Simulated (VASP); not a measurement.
# HfTe5Mo (I-4m2) in VASP: single point with PBE

Aim: the single point of HfTe5Mo with PBE.

All numbers are computed with VASP 6.6.1; they aren't measurements. Logs are shortened: lines on timing, memory, paths and dates and some standing lists are left out, and cuts for length are marked.

## Step 1: The cell of the first run

Symmetry: I-4m2, No. 119, tetragonal system. The conventional cell has a = 7.537 Å, b = 7.537 Å, c = 6.998 Å, α = 90.00°, β = 90.00°, γ = 90.00°. Within 3.7 Å of Hf (site symmetry -4m2) lie 4 Te at 2.80 Å. Te (site symmetry 2) has 1 Hf at 2.80 Å and 2 Mo at 3.19 Å and 6 Te at 3.19 to 3.57 Å within 3.7 Å. Te (site symmetry -4m2) has 8 Te at 3.19 Å and 2 Mo at 3.50 Å and 4 Hf at 4.15 Å within 4.2 Å. Mo (site symmetry -4m2) has 10 Te at 3.19 to 3.50 Å and 4 Hf at 4.15 Å within 4.2 Å.

The cell was generated, and may not be a known phase.

## Step 2: Single point, PBE

Contents of INCAR:

```
SYSTEM = HfTe5Mo
  PREC = Accurate
  ENCUT = 500
  EDIFF = 1E-6
  ISMEAR = 0
  SIGMA = 0.2
  LREAL = .FALSE.
  LASPH = .TRUE.
  NELM = 120
  ALGO = Normal
  ISIF = 2
  LWAVE = .FALSE.
  LCHARG = .TRUE.
  GGA = PE
  LELF = .TRUE.
  LVHAR = .TRUE.
  NBANDS = 36
  GGA_COMPAT = .FALSE.
```

Contents of KPOINTS:

```
regular mesh
0
G
  4 4 4
  0 0 0
```

Contents of POSCAR:

```
HfTe5Mo
1.0
   -3.7686977818      3.7686977818      3.4989123725
    3.7686977818     -3.7686977818      3.4989123725
    3.7686977818      3.7686977818     -3.4989123725
Hf Te Mo
1 5 1
Direct
    0.0000000000      0.0000000000      0.0000000000
    0.7370507013      0.7370507013      0.4741014026
    0.2629492987      0.2629492987      0.5258985974
    0.2629492987      0.7370507013      0.0000000000
    0.7370507013      0.2629492987      0.0000000000
    0.7500000000      0.2500000000      0.5000000000
    0.2500000000      0.7500000000      0.5000000000
```

Potentials or basis: VASP PAW PBE potentials, release 64 (Hf_pv, Te, Mo_sv).

Command:

```console
$ cat potpaw_PBE.64/Hf_pv/POTCAR potpaw_PBE.64/Te/POTCAR potpaw_PBE.64/Mo_sv/POTCAR > POTCAR
$ mpirun -np 1 vasp_std > vasp.out
```

OUTCAR:

```text
SYSTEM = HfTe5Mo
   PREC = Accurate
   ENCUT = 500
   EDIFF = 1E-6
   ISMEAR = 0
   LREAL = .FALSE.
   LASPH = .TRUE.
   NELM = 120
   ISIF = 2
   GGA = PE

 ion  position               nearest neighbor table
   1  0.000  0.000  0.000-   3 2.80   4 2.80   5 2.80   2 2.80
   2  0.737  0.737  0.474-   1 2.80   6 3.19   7 3.19   6 3.19   7 3.19   3 3.51   3 3.51   4 3.57
                             5 3.57
   3  0.263  0.263  0.526-   1 2.80   7 3.19   6 3.19   7 3.19   6 3.19   2 3.51   2 3.51   4 3.57
                             5 3.57
   4  0.263  0.737  0.000-   1 2.80   6 3.19   7 3.19   7 3.19   6 3.19   5 3.51   5 3.51   2 3.57
                             3 3.57
   5  0.737  0.263  0.000-   1 2.80   7 3.19   6 3.19   6 3.19   7 3.19   4 3.51   4 3.51   2 3.57
                             3 3.57
   6  0.750  0.250  0.500-   2 3.19   3 3.19   3 3.19   4 3.19   5 3.19   5 3.19   2 3.19   4 3.19
                             7 3.50   7 3.50
   7  0.250  0.750  0.500-   2 3.19   3 3.19   3 3.19   5 3.19   4 3.19   4 3.19   2 3.19   5 3.19
                             6 3.50   6 3.50

  LATTYP: Found a body centered tetragonal cell.
 ALAT       =     7.5373955636
 C/A-ratio  =     0.9284141566

  Lattice vectors:

 A1 = (  -3.7686977818,   3.7686977818,   3.4989123725)
 A2 = (   3.7686977818,  -3.7686977818,   3.4989123725)
 A3 = (   3.7686977818,   3.7686977818,  -3.4989123725)

Analysis of symmetry for initial positions (statically):
=====================================================================
 Subroutine PRICEL returns:
 Original cell was already a primitive cell.

 Routine SETGRP: Setting up the symmetry group for a
 body centered tetragonal supercell.

 Subroutine GETGRP returns: Found  8 space group operations
 (whereof  8 operations were pure point group operations)
 out of a pool of 16 trial point group operations.

The static configuration has the point symmetry D_2d.

Analysis of symmetry for dynamics (positions and initial velocities):
=====================================================================
 Subroutine PRICEL returns:
 Original cell was already a primitive cell.

 Routine SETGRP: Setting up the symmetry group for a
 body centered tetragonal supercell.

 Subroutine GETGRP returns: Found  8 space group operations
 (whereof  8 operations were pure point group operations)
 out of a pool of 16 trial point group operations.

The dynamic configuration has the point symmetry D_2d.

 Subroutine INISYM returns: Found  8 space group operations
 (whereof  8 operations are pure point group operations),
 and found     1 'primitive' translations

----------------------------------------------------------------------------------------

                                     Primitive cell

  volume of cell :     198.7814

  direct lattice vectors                    reciprocal lattice vectors
    -3.768697782  3.768697782  3.498912372     0.000000000  0.132671822  0.142901550
     3.768697782 -3.768697782  3.498912372     0.132671822  0.000000000  0.142901550
     3.768697782  3.768697782 -3.498912372     0.132671822  0.132671822  0.000000000

  length of vectors
     6.375621831  6.375621831  6.375621831     0.194994013  0.194994013  0.187626290

  position of ions in fractional coordinates (direct lattice)
     0.000000000  0.000000000  0.000000000
     0.737050701  0.737050701  0.474101403
     0.262949299  0.262949299  0.525898597
     0.262949299  0.737050701  0.000000000
     0.737050701  0.262949299  0.000000000
     0.750000000  0.250000000  0.500000000
     0.250000000  0.750000000  0.500000000

  ion indices of the primitive-cell ions
   primitive index   ion index
                 1           1
                 2           2
                 3           3
                 4           4
                 5           5
                 6           6
                 7           7

----------------------------------------------------------------------------------------

 KPOINTS: regular mesh

Automatic generation of k-mesh.
 Grid dimensions read from file:
 generate k-points for:    4    4    4

 Generating k-lattice:

  Cartesian coordinates                     Fractional coordinates (reciprocal lattice)
     0.000000000  0.033167955  0.035725387     0.250000000  0.000000000  0.000000000
     0.033167955  0.000000000  0.035725387     0.000000000  0.250000000  0.000000000
     0.033167955  0.033167955  0.000000000     0.000000000  0.000000000  0.250000000

  Length of vectors
     0.048748503  0.048748503  0.046906572

  Shift w.r.t. Gamma in fractional coordinates (k-lattice)
     0.000000000  0.000000000  0.000000000

 Subroutine IBZKPT returns following result:
 ===========================================

 Found     13 irreducible k-points:

 Following reciprocal coordinates:
            Coordinates               Weight
  0.000000  0.000000  0.000000      1.000000
  0.250000  0.000000  0.000000      8.000000
  0.500000  0.000000  0.000000      4.000000
  0.250000  0.250000  0.000000      8.000000
  0.500000  0.250000  0.000000     16.000000
 -0.250000  0.250000  0.000000      4.000000
  0.500000  0.500000  0.000000      2.000000
  0.250000  0.250000  0.250000      2.000000
 -0.250000  0.250000  0.250000      4.000000
  0.500000  0.500000  0.250000      4.000000
 -0.250000  0.500000  0.250000      8.000000
 -0.250000 -0.250000  0.250000      2.000000
  0.500000  0.500000  0.500000      1.000000
   k-points           NKPTS =     13   k-points in BZ     NKDIM =     13   number of bands    NBANDS=     36
   number of dos      NEDOS =    301   number of ions     NIONS =      7
   total plane-waves  NPLWV = 110592
   dimension x,y,z NGX =    48 NGY =   48 NGZ =   48
   dimension x,y,z NGXF=    96 NGYF=   96 NGZF=   96
   ions per type =               1   5   1
   NGX,Y,Z   is equivalent  to a cutoff of  12.52, 12.52, 12.52 a.u.
   NGXF,Y,Z  is equivalent  to a cutoff of  25.03, 25.03, 25.03 a.u.
 SYSTEM =  HfTe5Mo
   PREC   = accura    normal or accurate (medium, high low for compatibility)
   ISTART =      0    job   : 0-new  1-cont  2-samecut
   ICHARG =      2    charge: 1-file 2-atom 10-const
   ISPIN  =      1    spin polarized calculation?
   LNONCOLLINEAR =      F non collinear calculations
   LSORBIT =      F    spin-orbit coupling
   LASPH  =      T    aspherical Exc in radial PAW
   ENCUT  =  500.0 eV  36.75 Ry    6.06 a.u.  11.62 11.62 11.62*2*pi/ulx,y,z
   NELM   =    120;   NELMIN=  2; NELMDL= -5     # of ELM steps
   EDIFF  = 0.1E-05   stopping-criterion for ELM
   LREAL  =      F    real-space projection
   EDIFFG = 0.1E-04   stopping-criterion for IOM
   NSW    =      0    number of steps for IOM
   IBRION =     -1    ionic relax: 0-MD 1-quasi-New 2-CG
   NFREE  =      0    steps in history (QN), initial steepest desc. (CG)
   ISIF   =      2    stress and relaxation
   ISYM   =      2    0-nonsym 1-usesym 2-fastsym
   POTIM  = 0.5000    time-step for ionic-motion
   TEBEG  =    0.0;   TEEND  =   0.0 temperature during run
   PSTRESS=    0.0 pullay stress
   NELECT =      54.0000    total number of electrons
   NUPDOWN=      -1.0000    fix difference up-down
   EMIN   =  10.00;   EMAX   =-10.00  energy-range for DOS
   EFERMI =   0.00;   METHOD = LEGACY
   ISMEAR =     0;   SIGMA  =   0.20  broadening in eV -4-tet -1-fermi 0-gaus
   EFERMI_NEDOS =   21; number of points for ismear=-14 and -15
   IALGO  =     38    algorithm
   IMIX   =      4    mixing-type and parameters
     AMIX     =   0.40;   BMIX     =  1.00
     AMIX_MAG =   1.60;   BMIX_MAG =  1.00
  volume/ion in A,a.u.               =      28.40       191.63
  Fermi-wavevector in a.u.,A,eV,Ry     =   1.060264  2.003609 15.295134  1.124161
  Thomas-Fermi vector in A             =   2.195639
   LORBIT       =      0    0 simple, 1 ext, 2 COOP (PROOUT), +10 PAW based schemes
   GGA     = PE    functional components
   LHFCALC =     F    Hartree Fock is set to
   AEXX    =    0.0000 exact exchange contribution
   IVDW    =     0    specifies the selected vdW correction
   LEPSILON=     F    determine dielectric tensor
   LRPA    =     F    only Hartree local field effects (RPA)
 non-spin polarized calculation
 Gauss-broadening in eV      SIGMA  =   0.20
  energy-cutoff  :      500.00
  volume of cell :      198.78
 maximum number of plane-waves:      5081
 NGX is ok and might be reduce to    48

 number of electron      54.0000002 magnetization

 Free energy of the ion-electron system (eV)
  ---------------------------------------------------
  ext. energy  EPLUGINS =         0.00000000
  ---------------------------------------------------
  free energy    TOTEN  =       -32.70090189 eV

  energy without entropy =      -32.49628223  energy(sigma->0) =      -32.59859206

 E-fermi :   7.1201     XC(G=0):  -9.9517

 val. band max:        7.0991334423   @ k =  -0.2500   0.2500   0.2500
 cond. band min:       7.1301502597   @ k =   0.2500   0.2500   0.2500
 fundamental gap:      0.0310168174
 Fermi energy:         7.1201218574

 k-point     1 :       0.0000    0.0000    0.0000
  band No.  band energies     occupation
      1     -53.8245      2.00000
      2     -27.9222      2.00000
      3     -27.8904      2.00000
      4     -27.8904      2.00000
      5     -25.0562      2.00000
      6     -24.7233      2.00000
[... 28 lines left out ...]
     35       8.6180      0.00000
     36       9.5907      0.00000

 k-point     2 :       0.2500    0.0000    0.0000
  band No.  band energies     occupation
      1     -53.8245      2.00000
      2     -27.9222      2.00000
      3     -27.8903      2.00000
      4     -27.8903      2.00000
      5     -25.0562      2.00000
      6     -24.7234      2.00000
[... 28 lines left out ...]
     35       8.9985      0.00000
     36       9.0836      0.00000
[... 388 lines left out ...]
     35       8.7662      0.00000
     36       8.9402      0.00000

 k-point    13 :       0.5000    0.5000    0.5000
  band No.  band energies     occupation
      1     -53.8245      2.00000
      2     -27.9221      2.00000
      3     -27.8903      2.00000
      4     -27.8903      2.00000
      5     -25.0563      2.00000
      6     -24.7235      2.00000
[... 28 lines left out ...]
     35       9.6893      0.00000
     36       9.6893      0.00000

------------------------ aborting loop because EDIFF is reached ----------------------------------------

  FORCE on cell =-STRESS in cart. coord.  units (eV):
  Direction    XX          YY          ZZ          XY          YZ          ZX
  --------------------------------------------------------------------------------------
  -------------------------------------------------------------------------------------
  Total       -0.1379827     -0.1379827      0.5025893      0.0000000      0.0000000      0.0000000
  in kB       -1.1121403     -1.1121403      4.0508687      0.0000000      0.0000000      0.0000000
  external PRESSURE =       0.6088627 kB  Pullay stress =       0.0000000 kB

 VOLUME and BASIS-vectors are now :
 -----------------------------------------------------------------------------
  energy-cutoff  :      500.00
  volume of cell :      198.78
      direct lattice vectors                 reciprocal lattice vectors
    -3.768697782  3.768697782  3.498912372     0.000000000  0.132671822  0.142901550
     3.768697782 -3.768697782  3.498912372     0.132671822  0.000000000  0.142901550
     3.768697782  3.768697782 -3.498912372     0.132671822  0.132671822  0.000000000

 POSITION                                       TOTAL-FORCE (eV/Angst)
 -----------------------------------------------------------------------------------
      0.00000      0.00000      0.00000         0.000000      0.000000      0.000000
      1.78674      1.78674      3.49891         0.021608      0.021608     -0.000000
      1.98195      1.98195      0.00000        -0.021608     -0.021608      0.000000
      1.78674     -1.78674      3.49891         0.021608     -0.021608      0.000000
     -1.78674      1.78674      3.49891        -0.021608      0.021608      0.000000
      0.00000      3.76870      1.74946        -0.000000      0.000000      0.000000
      3.76870      0.00000      1.74946         0.000000     -0.000000      0.000000
 -----------------------------------------------------------------------------------
    total drift:                                0.000000     -0.000000      0.000000

  FREE ENERGIE OF THE ION-ELECTRON SYSTEM (eV)
  ---------------------------------------------------
  free  energy   TOTEN  =       -32.7009018897 eV

  energy  without entropy=      -32.4962822265  energy(sigma->0) =      -32.59859206
```

Wall time 2.7 min (1 thread of AMD EPYC 7R43 (Zen 3), shared host); peak memory 0.32 GiB.

Results:

| Quantity | Value |
| --- | --- |
| Free energy | -32.7009 eV |
| Pressure | 0.1 GPa |
| Largest force | 0.031 eV/Å |
| Band gap on the k mesh | zero (bands 27 and 28 overlap by 0.50 eV) |

Forces on the atoms (eV/Å):
```
Hf   0.000  0.000  0.000
Te   0.022  0.022  0.000
Te  -0.022 -0.022  0.000
Te   0.022 -0.022  0.000
Te  -0.022  0.022  0.000
Te   0.000  0.000  0.000
Mo   0.000  0.000  0.000
```

Caveat: spin-orbit coupling is left out, which moves the levels of the heavy elements.

The gap in the log of VASP goes by the Fermi energy; the results here count the filled bands.